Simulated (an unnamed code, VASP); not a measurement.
Si in VASP and in the unnamed code

Contents of INCAR:

```
SYSTEM = Si
PREC = Accurate
ENCUT = 600
EDIFF = 1E-6
ISMEAR = 0
SIGMA = 0.02
LREAL = .False.
LASPH = .True.
NELM = 100
ALGO = Normal
ISIF = 3
LWAVE = .False.
LCHARG = .False.
GGA = PE
IBRION = 2
NSW = 100
EDIFFG = -0.05
ISYM = 0
```

KPOINTS

```
regular mesh
0
Gamma
  8 8 8
  0 0 0
```

Contents of POSCAR:

```
Si
1.0
    0.0000000000      2.7218511900      2.7218511900
    2.7218511900      0.0000000000      2.7218511900
    2.7218511900      2.7218511900      0.0000000000
Si
2
Direct
    0.7500000000      0.7500000000      0.7500000000
    0.5000000000      0.5000000000      0.5000000000
```

Input for the unnamed code:

```yaml
crystal:
  lattice:
    - [0.0, 2.72185119, 2.72185119]
    - [2.72185119, 0.0, 2.72185119]
    - [2.72185119, 2.72185119, 0.0]
  atoms:
    - { symbol: Si, position: [0.75, 0.75, 0.75] }
    - { symbol: Si, position: [0.5, 0.5, 0.5] }
  symmetry: { detect: false }
basis:
  ecutwfc: 420
kpoints:
  mp_grid: { grid: [8, 8, 8] }
hamiltonian:
  xc: pbe
scf:
  occupations: { method: gaussian, width: 0.02 }
  n_extra_bands: 1
output:
  forces: true
  eigenvalues: true
  stress: true
relax:
  adjacent_minimum: "off"
  f_tol: 0.05
  max_steps: 80
  cell: { stress_tol: 0.05 }
  max_displacement: 0.3
```

Alike in both runs: task relaxation of cell and atoms; functional PBE; k mesh 8 × 8 × 8; occupations gaussian, width 0.02 eV; no spin polarisation.

|  | VASP | unnamed code |
| --- | --- | --- |
| version | VASP 6.6.1 | unnamed code |
| potentials or method | VASP PAW PBE potentials, release 64 (Si) | scalar-relativistic, plane waves, PAW |
| plane-wave cutoff (eV) | 600 | 420 |
| valence electrons in the cell | 8 | 8 |

The unnamed code gave:

```
gap on the k mesh at the Fermi level, each at its own relaxed structure (eV)  : 0.65
relaxed volume (Å³/atom)                                                      : 20.46
relaxed length of the cell vector where the two differ most in proportion (Å) : 3.868
```

Task: Which values does VASP return?

Result: gap on the k mesh at the Fermi level, each at its own relaxed structure (eV): 0.65; relaxed volume (Å³/atom): 20.44; relaxed length of the cell vector where the two differ most in proportion (Å): 3.867.

The unnamed code's warnings: displaced walk ended near start symmetry, relaxation start displaced.

Time and hardware:

- unnamed code: 23 s of wall time on 4 threads of an Intel Xeon at 2.1 GHz (Emerald Rapids), started by `dft run input.yaml --threads 4 --pin off --max-ram 8192MiB --backend cpu --events-out ev --progress --plain --runs-dir out`.

Each run was timed once on a host shared with other jobs, which can slow it. The unnamed code's time covers its whole relaxation, of 4 steps. The unnamed code was a development build. These times show the scale of the cost.
